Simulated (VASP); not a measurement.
## Hf16HN16 (a cell with a defect): single point with PBE

The system is Hf16HN16 (a cell with a defect).

```
CELL_PARAMETERS angstrom
-4.54786 4.54786 4.54786
4.54786 -4.54786 4.54786
4.54786 4.54786 -4.54786
ATOMIC_POSITIONS crystal
Hf 0.99246 0.99160 0.98352
Hf 0.00026 0.24970 0.74938
Hf 0.99738 0.50518 0.50196
Hf 0.99894 0.74732 0.24962
Hf 0.25029 0.99964 0.74938
Hf 0.25854 0.25762 0.51553
Hf 0.25259 0.50275 0.24968
Hf 0.25323 0.74431 0.99693
Hf 0.50586 0.99688 0.50216
Hf 0.50291 0.25129 0.24965
Hf 0.50318 0.50259 0.00516
Hf 0.50030 0.74970 0.74938
Hf 0.74750 0.99766 0.24963
Hf 0.74497 0.25276 0.99714
Hf 0.75031 0.49969 0.74937
Hf 0.74752 0.74693 0.49388
N 0.99945 0.99902 0.49774
N 0.97891 0.27124 0.24956
N 0.00153 0.50069 0.00178
N 0.00142 0.75021 0.75103
N 0.27187 0.97828 0.24955
N 0.25106 0.25065 0.00128
N 0.24935 0.49915 0.74789
N 0.24926 0.74844 0.49726
N 0.50168 0.00085 0.00178
N 0.49989 0.24871 0.74801
N 0.49931 0.49889 0.49775
N 0.50125 0.74887 0.24951
N 0.75098 0.00078 0.75118
N 0.74941 0.24857 0.49725
N 0.74941 0.50070 0.24951
N 0.75121 0.75080 0.00128
H 0.12537 0.12477 0.24954
```

| Quantity | Value |
| --- | --- |
| Program | VASP 6.6.1 |
| Task | single point |
| Functional | PBE |
| Potentials or basis | VASP PAW PBE potentials, release 64 (Hf_pv, N, H) |
| Cutoff | 520 eV |
| k mesh | 2 × 2 × 2 |
| Occupations | methfessel-paxton, width 0.1 eV |
| Spin | no spin polarisation |

```yaml
Pressure: 2.1 GPa
Largest_force: 0.059 eV/Å
Band_gap_on_the_k_mesh: zero (an odd number of electrons rules out a gap without spin polarisation)
```

Forces in eV/Å, atoms in the order of the input:
```
Hf  -0.001 -0.001  0.004
Hf  -0.012  0.014 -0.001
Hf  -0.050 -0.020  0.000
Hf   0.008 -0.005 -0.015
Hf   0.013 -0.011 -0.001
Hf   0.004 -0.005 -0.002
Hf  -0.001 -0.001 -0.009
Hf   0.054  0.020 -0.002
Hf  -0.020 -0.055  0.000
Hf   0.007 -0.006  0.015
Hf   0.014  0.023 -0.001
Hf  -0.010  0.011  0.000
Hf   0.002  0.002  0.008
Hf   0.017  0.048  0.000
Hf   0.010 -0.008  0.000
Hf  -0.024 -0.013  0.002
N    0.007  0.016 -0.004
N    0.013 -0.017  0.000
N    0.003 -0.003  0.007
N    0.002  0.002  0.000
N   -0.020  0.019  0.000
N   -0.015 -0.005  0.005
N    0.001 -0.006 -0.001
N    0.001 -0.004  0.006
N    0.004 -0.003 -0.007
N   -0.004  0.004  0.000
N    0.006  0.016  0.005
N   -0.002  0.002  0.000
N    0.006  0.001  0.001
N    0.002 -0.004 -0.006
N    0.000  0.001  0.000
N   -0.015 -0.004 -0.004
H    0.000 -0.007  0.000
```

Stress tensor (GPa, compression positive):
```
 4.20 -1.52  0.00
-1.52  4.20  0.00
 0.00  0.00 -2.18
```

Levels at points of the mesh, in eV from the Fermi level:
```
           k point  band 118  band 119  band 120  band 121  band 122  band 123  band 124  band 125
(0.00, 0.00, 0.00)     -0.39      0.17      1.17      1.39      1.41      1.44      1.54      1.59
(0.50, 0.00, 0.00)     -0.87     -0.58     -0.23     -0.21      0.07      0.08      0.18      0.21
(0.00, 0.50, 0.00)     -0.87     -0.58     -0.23     -0.21      0.07      0.08      0.18      0.21
(0.00, 0.00, 0.50)     -1.08     -0.61     -0.05     -0.04      0.16      0.19      0.21      0.25
(0.50, 0.00, 0.50)     -0.87     -0.58     -0.24     -0.21      0.07      0.08      0.18      0.21
(0.50, 0.50, 0.00)     -0.90     -0.71     -0.33     -0.06     -0.03      0.00      0.22      0.31
(0.00, 0.50, 0.50)     -0.87     -0.58     -0.24     -0.21      0.07      0.08      0.18      0.21
(0.50, 0.50, 0.50)     -2.24     -0.30      0.78      0.78      0.84      0.87      0.91      0.94
```

Wall time 9.9 min on 1 thread of Intel(R) Xeon(R) 6975P-C (Granite Rapids) (shared host), peak memory 0.67 GiB.

Caveat: the k points lie up to 0.49 Å⁻¹ apart, too coarse for converged energies and pressures of a metal; spin-orbit coupling is left out, which moves the levels of the heavy elements; an odd number of electrons without spin polarisation forces a metal; a magnetic or distorted state may lie lower.
